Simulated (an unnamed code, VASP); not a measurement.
# ZrO2 in VASP and in the unnamed code

File INCAR:

```
SYSTEM = ZrO2
PREC     = Accurate       ! precision mode
ENCUT    = 600            ! plane-wave cutoff, eV
EDIFF    = 1E-7           ! SCF threshold, eV
ISMEAR   = -1             ! smearing method
SIGMA    = 0.05           ! smearing width, eV
LREAL    = .FALSE.        ! projectors in reciprocal space
LASPH    = .TRUE.         ! aspherical terms in the spheres
NELM     = 120            ! most SCF steps
ALGO     = Normal         ! electronic algorithm
ISIF     = 3              ! what is computed and relaxed
LWAVE    = .FALSE.        ! write WAVECAR
LCHARG   = .FALSE.        ! write CHGCAR
GGA      = PE             ! functional
IVDW     = 13             ! dispersion correction
IBRION   = 2              ! ionic algorithm
NSW      = 60             ! ionic steps
EDIFFG   = -0.01          ! ionic threshold
GGA_COMPAT= .FALSE.      
NELMIN   = 4
```

The input KPOINTS:

```
Automatic mesh
0
G
  9 9 9
  0 0 0
```

POSCAR

```
ZrO2
1.0
    0.0000000000      2.5450727058      2.5450727058
    2.5450727058      0.0000000000      2.5450727058
    2.5450727058      2.5450727058      0.0000000000
Zr O
1 2
Direct
    0.0000000000      0.0000000000      0.0000000000
    0.7500000000      0.7500000000      0.7500000000
    0.2500000000      0.2500000000      0.2500000000
```

Contents of input.yaml:

```yaml
crystal:
  lattice:
    - [0.0, 2.5450727058, 2.5450727058]
    - [2.5450727058, 0.0, 2.5450727058]
    - [2.5450727058, 2.5450727058, 0.0]
  atoms:
    - { symbol: Zr, position: [0.0, 0.0, 0.0] }
    - { symbol: O, position: [0.75, 0.75, 0.75] }
    - { symbol: O, position: [0.25, 0.25, 0.25] }
hamiltonian:
  xc: pbe
  pseudopotentials: { kind: paw }
  dispersion: d4
kpoints:
  mp_grid: { grid: [9, 9, 9] }
scf:
  occupations: { method: fermi_dirac, width: 0.05 }
output:
  forces: true
  stress: true
relax:
  f_tol: 0.01
  max_steps: 40
  cell: { stress_tol: 0.05 }
```

Alike in both runs: task relaxation of cell and atoms; functional PBE; dispersion D4; k mesh 9 × 9 × 9; occupations fermi-dirac, width 0.05 eV; no spin polarisation.

|  | VASP | unnamed code |
| --- | --- | --- |
| version | VASP 6.6.1 | unnamed code |
| potentials or method | VASP PAW PBE potentials, release 64 (Zr_sv, O) | unnamed-code PAW |
| plane-wave cutoff (eV) | 600 | 420 |
| valence electrons in the cell | 24 | 24 |

VASP gave:

- relaxed volume (Å³/atom): 10.99
- relaxed length of the cell vector where the two differ most in proportion (Å): 3.599

Problem. Estimate the unnamed code's values.

Solution. Relaxed volume (Å³/atom): 10.98; relaxed length of the cell vector where the two differ most in proportion (Å): 3.599.

Noted on VASP's run: the relaxation stopped at its first step, so nothing moved. Noted on the unnamed code's run: odd divisions of the mesh miss points on the zone boundary, where band edges often lie, so the gap on the mesh can be too wide; the plane-wave basis is chosen anew once the cell has moved, so the energies of steps on either side of that aren't comparable.

How long it took:

- unnamed code: 1.2 s of wall time on 2 threads of an AMD EPYC 9R45 (Zen 5), started by `dft run input.yaml --threads 2 --pin off --max-ram 5632MiB --backend cpu --events-out ev --progress --plain --runs-dir out`.

Each time is that of a single run on a host shared with other jobs, which can slow it. The unnamed code's time covers its whole relaxation, of 3 steps. The unnamed code was a development build. These times show the scale of the cost.
